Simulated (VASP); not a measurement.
Here is a VASP 6.6.1 calculation.

The input POSCAR:

```
InSb
1.0
   -0.0174570219      3.2623297961      3.2948147781
    3.2623297961     -0.0174570219      3.2948147781
    3.2448727742      3.2448727742      0.0000000000
In Sb
1 1
Direct
   -0.0008760291     -0.0008760291      0.0008760291
    0.2508760291      0.2508760291      0.2491239709
```

The input INCAR.step1:

```
PREC = Accurate
ENCUT = 550
ISMEAR = 0
SIGMA = 0.1
LREAL = F
LASPH = T
NELM = 120
NBANDS = 16
GGA = PE
ALGO = Normal
EDIFF = 1E-5
LWAVE = T
LCHARG = F
GGA_COMPAT = F
```

Contents of INCAR.step2:

```
PREC = Accurate
ENCUT = 550
EDIFF = 1E-6
ISMEAR = 0
SIGMA = 0.1
LREAL = F
LASPH = T
NELM = 120
ALGO = Normal
ISIF = 2
LWAVE = F
LCHARG = F
METAGGA = R2SCAN
LMIXTAU = T
NBANDS = 16
ISTART = 1
GGA_COMPAT = F
```

KPOINTS

```
Automatic mesh
0
Gamma
  10 10 10
```

Potentials or basis: VASP PAW PBE potentials, release 64 (In_d, Sb).

Run with:

```console
$ cat potpaw_PBE.64/In_d/POTCAR potpaw_PBE.64/Sb/POTCAR > POTCAR
$ cp INCAR.step1 INCAR
$ mpirun -np 1 vasp_std > vasp.out
$ cp INCAR.step2 INCAR
$ mpirun -np 1 vasp_std > vasp.out
```

(1) What does it give for the pressure?

(2) Predict the band gap on the k mesh.

Answers

(1) 0.2 GPa.

(2) zero (filled and empty bands touch).

Caveat: the cell differs from its parent crystal (strained cell); semilocal functionals underestimate gaps, and a narrow one can read as zero; the PAW data sets were made with another functional, which shifts forces and pressure a little; spin-orbit coupling is left out, which moves the levels of the heavy elements.

The r2SCAN single point behind this (2 atoms in its input) took 22 min (wall time) on one MPI rank of virtual AMD Turin. The host was shared with other jobs.
